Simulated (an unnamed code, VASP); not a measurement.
## One calculation of NaSe7, two programs

File INCAR:

```
SYSTEM = NaSe7
PREC = Accurate
ENCUT = 600
EDIFF = 1E-6
ISMEAR = 0
SIGMA = 0.1
LREAL = .FALSE.
LASPH = .TRUE.
NELM = 100
ALGO = Normal
ISIF = 3
LWAVE = .FALSE.
LCHARG = .FALSE.
GGA = PE
IBRION = 2
NSW = 90
EDIFFG = -0.04
```

The input KPOINTS:

```
Automatic mesh
0
G
  4 4 4
  0 0 0
```

POSCAR

```
NaSe7
1.0
    0.0000000000      4.7193435400      4.7193435400
    4.7193435400      0.0000000000      4.7193435400
    4.7193435400      4.7193435400      0.0000000000
Na Se
1 7
Direct
    0.0000000000      0.0000000000      0.0000000000
    0.5000000000      0.0000000000      0.0000000000
    0.0000000000      0.5000000000      0.5000000000
    0.0000000000      0.5000000000      0.0000000000
    0.5000000000      0.0000000000      0.5000000000
    0.0000000000      0.0000000000      0.5000000000
    0.5000000000      0.5000000000      0.0000000000
    0.5000000000      0.5000000000      0.5000000000
```

Input for the unnamed code:

```yaml
crystal:
  lattice:
    - [0.0, 4.71934354, 4.71934354]
    - [4.71934354, 0.0, 4.71934354]
    - [4.71934354, 4.71934354, 0.0]
  atoms:
    - { symbol: Na, position: [0.0, 0.0, 0.0] }
    - { symbol: Se, position: [0.5, 0.0, 0.0] }
    - { symbol: Se, position: [0.0, 0.5, 0.5] }
    - { symbol: Se, position: [0.0, 0.5, 0.0] }
    - { symbol: Se, position: [0.5, 0.0, 0.5] }
    - { symbol: Se, position: [0.0, 0.0, 0.5] }
    - { symbol: Se, position: [0.5, 0.5, 0.0] }
    - { symbol: Se, position: [0.5, 0.5, 0.5] }
basis:
  ecutwfc: 420
kpoints:
  mp_grid: { grid: [4, 4, 4] }
hamiltonian:
  xc: pbe
scf:
  occupations: { method: gaussian, width: 0.1 }
  lower_state_search: "off"
output:
  forces: true
  stress: true
  eigenvalues: true
relax:
  adjacent_minimum: "off"
  f_tol: 0.04
  max_steps: 70
  cell: { stress_tol: 0.4 }
```

Change from the starting cell: species swapped into the CePd7 type (Fm-3m, No. 225).

Alike in both runs: task relaxation of cell and atoms; functional PBE; k mesh 4 × 4 × 4; occupations gaussian, width 0.1 eV; no spin polarisation.

|  | VASP | unnamed code |
| --- | --- | --- |
| version | VASP 6.6.1 | unnamed code |
| potentials or method | VASP PAW PBE potentials, release 64 (Na_pv, Se), cutoff 600 eV | scalar-relativistic, plane waves, PAW |
| valence electrons in the cell | 49 | 121 |

The unnamed code gave:

```
gap on the k mesh at the Fermi level, each at its own relaxed structure (eV) : none
relaxed volume (Å³/atom)                                                     : 20.73
relaxed cell length with the largest relative difference (Å)                 : 6.167
```

Question: Which values does VASP return?

Answer: gap on the k mesh at the Fermi level, each at its own relaxed structure (eV): none; relaxed volume (Å³/atom): 20.78; relaxed cell length with the largest relative difference (Å): 6.172.

A gap of «none» marks a metal or a gap that the smearing closes. VASP's potentials hold 49 valence electrons a cell and the unnamed code's 121, so a difference there can come from the potentials and not from the codes.

Noted on VASP's run: the volume moved by over 15 %.

Run times:

- unnamed code: 50 s of wall time on 1 thread of an Arm Neoverse V1, started by `dft run input.yaml --threads 1 --pin off --max-ram 2048MiB --backend cpu --events-out ev --progress --plain --runs-dir out`.

Each run was timed once on a shared host, so it is rough. The unnamed code's time covers its whole relaxation, of 6 steps. The unnamed code was a development build. These times show the scale of the cost.
